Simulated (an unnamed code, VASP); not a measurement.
**One calculation of Al2GaAs3, two programs**

Contents of INCAR:

```
ALGO = Normal
EDIFF = 1E-7
EDIFFG = -0.04
ENCUT = 500
GGA = PE
GGA_COMPAT = F
IBRION = 2
ISIF = 3
ISMEAR = 0
LASPH = T
LCHARG = F
LREAL = F
LWAVE = F
NELM = 120
NELMIN = 4
NSW = 90
PREC = Accurate
SIGMA = 0.1
```

File KPOINTS:

```
k-points
0
Gamma
  6 6 2
```

POSCAR

```
Al2GaAs3
1.0
    3.8536268600      0.0000000000      0.0000000000
   -1.9268134300      3.3373387600      0.0000000000
    0.0000000000      0.0000000000      9.4394194800
Al Ga As
2 1 3
Direct
    0.0000000000      0.0000000000      0.0000000000
    0.6666666700      0.3333333300      0.3333333300
    0.3333333300      0.6666666700      0.6666666700
    0.0000000000      0.0000000000      0.7500000000
    0.3333333300      0.6666666700      0.4166666700
    0.6666666700      0.3333333300      0.0833333300
```

Input for the unnamed code:

```yaml
crystal:
  lattice:
    - [3.85362686, 0.0, 0.0]
    - [-1.92681343, 3.33733876, 0.0]
    - [0.0, 0.0, 9.43941948]
  atoms:
    - { symbol: Al, position: [0.0, 0.0, 0.0] }
    - { symbol: Al, position: [0.66666667, 0.33333333, 0.33333333] }
    - { symbol: Ga, position: [0.33333333, 0.66666667, 0.66666667] }
    - { symbol: As, position: [0.0, 0.0, 0.75] }
    - { symbol: As, position: [0.33333333, 0.66666667, 0.41666667] }
    - { symbol: As, position: [0.66666667, 0.33333333, 0.08333333] }
basis:
  ecutwfc: 420
kpoints:
  mp_grid: { grid: [6, 6, 2] }
hamiltonian:
  xc: pbe
scf:
  occupations: { method: gaussian, width: 0.1 }
  lower_state_search: "off"
output:
  forces: true
  stress: true
  eigenvalues: true
relax:
  adjacent_minimum: "off"
  f_tol: 0.04
  max_steps: 70
  cell: { stress_tol: 0.4 }
```

Alike in both runs: task relaxation of cell and atoms; functional PBE; k mesh 6 × 6 × 2; occupations gaussian, width 0.1 eV; no spin polarisation.

```csv
,VASP,unnamed code
version,VASP 6.6.1,unnamed code
potentials or method,"VASP PAW PBE potentials, release 64 (Al, Ga_d, As), cutoff 500 eV","scalar-relativistic, plane waves, PAW"
valence electrons in the cell,34,64
```

The unnamed code gave:

| Property | Result |
| --- | --- |
| gap on the k mesh at the Fermi level, each at its own relaxed structure (eV) | 0.96 |
| relaxed volume (Å³/atom) | 23.53 |
| relaxed cell length with the largest relative difference (Å) | 9.912 |

Task: What did VASP give for the same quantities?

Result: gap on the k mesh at the Fermi level, each at its own relaxed structure (eV): 0.94; relaxed volume (Å³/atom): 23.59; relaxed cell length with the largest relative difference (Å): 9.927.

VASP's potentials hold 34 valence electrons a cell and the unnamed code's 64, so a difference there can come from the potentials and not from the codes.

Noted on VASP's run: the volume moved by over 15 %.

Run times:

- unnamed code: 35 s of wall time on 1 thread of an Arm Neoverse V1, started by `dft run input.yaml --threads 1 --pin off --max-ram 2560MiB --backend cpu --events-out ev --progress --plain --runs-dir out`.

Each run was timed once on a shared host, so it is rough. The unnamed code's time covers its whole relaxation, of 5 steps. The unnamed code was a development build.
